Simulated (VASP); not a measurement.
## ZnO: single point with PBE+D3(BJ)

The system is ZnO, a slab with vacuum.

```
Zn O
1.0
     3.27185    0.00000    0.00000
    -1.63593    2.83351    0.00000
     0.00000    0.00000   17.50000
Zn O
2 2
Cartesian
  0.0000 1.8890 4.5000
  3.2719 0.0000 8.0000
  1.6359 0.9445 4.5000
  4.9078 -0.9445 8.0000
```

* Program: VASP 6.6.1
* Task: single point
* Functional: PBE
* Dispersion: D3(BJ)
* Potentials or basis: VASP PAW PBE potentials, release 64 (Zn, O)
* Cutoff: 520 eV
* k mesh: 9 × 9 × 1
* Occupations: gaussian, width 0.05 eV
* Spin: no spin polarisation
* Dipole correction: yes
* Further INCAR settings: ALGO = Normal; EDIFF = 1e-06; NBANDS = 26; NELMDL = -8

```yaml
Largest_force: 0.147 eV/Å
Band_gap_on_the_k_mesh: 1.21 eV, direct
Dispersion_energy_per_atom: -0.118 eV
```

Forces on the atoms (eV/Å):
```
Zn   0.000  0.000  0.147
Zn   0.000  0.000 -0.120
O    0.000  0.000 -0.002
O    0.000  0.000 -0.025
```

Levels at points of the mesh, in eV from the valence-band top:
```
           k point  band 16  band 17  band 18  band 19  band 20  band 21
(0.00, 0.00, 0.00)    -0.13     0.00     0.00     1.21     2.32     4.51
```

It took 90 s on 1 thread of Intel(R) Xeon(R) Platinum 8259CL CPU @ 2.50GHz (Skylake/Cascade Lake), on a shared host, peak memory 0.29 GiB.
